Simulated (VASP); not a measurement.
Input of a VASP 6.6.1 run:

INCAR

```
SYSTEM = CdSiN2
PREC = Accurate ; ENCUT = 600
EDIFF = 1E-6 ; ISMEAR = 0
SIGMA = 0.01 ; LREAL = .FALSE.
LASPH = .TRUE. ; NELM = 120
ALGO = Normal ; ISIF = 2
LWAVE = .FALSE. ; LCHARG = .TRUE.
GGA = PE ; LELF = .TRUE.
LVHAR = .TRUE. ; ISYM = 0
NBANDS = 21 ; GGA_COMPAT = .FALSE.
```

The input KPOINTS:

```
Automatic mesh
0
G
  6 6 4
  0 0 0
```

Contents of POSCAR:

```
CdSiN2
1.0
    3.0339884445      0.0000000000      0.0000000000
    0.0000000000      3.0339884445      0.0000000000
    0.0000000000      0.0000000000      5.1102333328
Cd N Si
1 2 1
Direct
    0.0000000000      0.0000000000      0.0000000000
    0.0000000000      0.5000000000      0.3197391373
    0.5000000000      0.0000000000      0.6802608627
    0.5000000000      0.5000000000      0.5000000000
```

Potentials or basis: VASP PAW PBE potentials, release 64 (Cd, N, Si).

Launch:

```console
$ cat potpaw_PBE.64/Cd/POTCAR potpaw_PBE.64/N/POTCAR potpaw_PBE.64/Si/POTCAR > POTCAR
$ mpirun -np 1 vasp_std > vasp.out
```

(1) Estimate the pressure.

(2) Estimate the largest force.

(3) Predict the band gap on the k mesh.

Answers

(1) 5.1 GPa.

(2) 0.021 eV/Å.

(3) 1.18 eV (least direct gap 1.22 eV).

Caveat: the cell stands under pressure.

The PBE single point behind this (4 atoms in its input) took 69 s on one MPI rank of Intel Xeon 8481C. The host was shared, so the time is rough.
